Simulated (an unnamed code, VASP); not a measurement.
# BaZrO3 in VASP and in the unnamed code

```
Ba Zr O
1.0
     4.19802    0.00000    0.00000
     0.00000    4.19802    0.00000
     0.00000    0.00000    4.19802
Ba Zr O
1 1 3
Direct
  0.00000 0.00000 0.00000
  0.50000 0.50000 0.50000
  0.00000 0.50000 0.50000
  0.50000 0.00000 0.50000
  0.50000 0.50000 0.00000
```

Alike in both runs: functional r2SCAN; dispersion D4; k mesh 6 × 6 × 6; occupations gaussian, width 0.01 eV; no spin polarisation.

The unnamed code relaxed the structure, and its values are those at the end. VASP's run is a single point on that final structure, the one shown.

|  | VASP | unnamed code |
| --- | --- | --- |
| version | VASP 6.6.1 | unnamed code |
| potentials or method | VASP PAW PBE potentials, release 64 (Ba_sv, Zr_sv, O_h), cutoff 1480 eV | plane waves, PAW |
| valence electrons in the cell | 40 | 40 |

```csv
,VASP,unnamed code,unnamed code less VASP
pressure (GPa),0.9,0.0,-0.93
```

VASP's potentials were made for PBE, not for r2SCAN.

Neither program's run includes spin-orbit coupling.
